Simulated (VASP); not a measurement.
Runs of VASP 6.6.1 on MgSe. The structure is that of space group F-43m (No. 216), or close to it. The cells are those of the table. 

```tsv
level	cell	cutoff (eV)	gap on the mesh (eV)	pressure (GPa)
PBE	a = 4.239 Å, angles 60.0°, 2 atoms	600	2.54	0.0
r2SCAN	a = 4.163 Å, angles 60.0°, 2 atoms	660	3.46	1.4
r2SCAN	a = 4.288 Å, angles 60.0°, 2 atoms	660	3.05	(b)
r2SCAN	a = 4.247 Å, angles 60.0°, 2 atoms	660	3.18	(c)
PBE	a = 4.281 Å, angles 60.0°, 2 atoms	600	2.41	(a)
```

Alike in all rows: task single point; potentials or basis VASP PAW PBE potentials, release 64 (Mg, Se); no spin polarisation; k mesh 6 × 6 × 6; smearing gaussian 0.01 eV.

Problem. Estimate the missing entries.

Solution. (a) -1.3; (b) -2.8; (c) -1.6.

Caveats: the PAW data sets were made with another functional, which shifts forces and pressure a little (some runs).

A k mesh can miss the band edges, and the runs leave out spin-orbit coupling on Se.

Wall-clock times with 2 atoms in the input: PBE single point (2 runs), 9.9 to 10 s each; r2SCAN single point (3 runs), 53 to 57 s each. They ran on one MPI rank of AMD EPYC 9R45 (Zen 5). Each time covers all that its run computed. The hosts were shared with other jobs.
